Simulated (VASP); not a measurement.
# Li2YCu: single point with PBE

The system is Li2YCu.

```
Li Y Cu
1.0
     7.15523    0.11351    0.03336
     0.11351    6.68570    0.03140
     0.03336    0.03140    6.99446
Li Y Cu
8 4 4
Direct
  0.76465 0.43241 0.68785
  0.49525 0.45071 0.25654
  0.95619 0.49420 0.36484
  0.17114 0.27311 0.22803
  0.80245 0.51395 0.07314
  0.93618 0.16242 0.93909
  0.56247 0.71025 0.60283
  0.29223 0.35621 0.57177
  0.22824 0.82683 0.18473
  0.09488 0.80277 0.69595
  0.45405 0.10513 0.88139
  0.69868 0.00343 0.31511
  0.96603 0.17753 0.59437
  0.73973 0.85993 0.91281
  0.46279 0.62005 0.91684
  0.14211 0.46259 0.92847
```

```
Program                : VASP 6.6.1
Task                   : single point
Functional             : PBE
Potentials or basis    : VASP PAW PBE potentials, release 64 (Li_sv, Y_sv, Cu)
Cutoff                 : 650 eV
k mesh                 : 1 × 1 × 1, shifted
Occupations            : fermi-dirac, width 0.0508 eV
Spin                   : no spin polarisation
Dipole correction      : no
Further INCAR settings : ALGO = Normal; EDIFF = 1e-06; NBANDS = 70; ISYM = 0
```

```
Pressure      : -0.8 GPa
Largest force : 0.957 eV/Å
```

Forces on the atoms (eV/Å):
```
Li  -0.152  0.150  0.329
Li   0.107  0.021  0.052
Li  -0.238  0.347  0.451
Li   0.196 -0.513 -0.068
Li  -0.202  0.405 -0.549
Li   0.042 -0.024  0.222
Li  -0.346  0.149 -0.251
Li  -0.163  0.293  0.192
Y   -0.687 -0.556  0.368
Y   -0.255 -0.276 -0.109
Y   -0.133  0.876 -0.060
Y    0.802  0.029 -0.049
Cu   0.364 -0.208 -0.609
Cu   0.466 -0.669  0.156
Cu  -0.085  0.165  0.130
Cu   0.284 -0.189 -0.206
```

Stress tensor (GPa, compression positive):
```
-1.87  0.24  1.26
 0.24 -1.07 -0.22
 1.26 -0.22  0.44
```

Levels at points of the mesh, in eV from the Fermi level:
```csv
k point,band 53,band 54,band 55,band 56,band 57,band 58,band 59,band 60
"(0.25, 0.25, 0.25)",-0.79,-0.42,-0.30,-0.11,0.11,0.26,0.49,0.53
```

Wall time 2.7 min on 1 thread of Intel Xeon 8481C (shared host), peak memory 0.49 GiB.

Caveat: the k points lie up to 0.94 Å⁻¹ apart, too coarse for converged energies, forces and pressures; the atoms stand as in a frame of molecular dynamics.
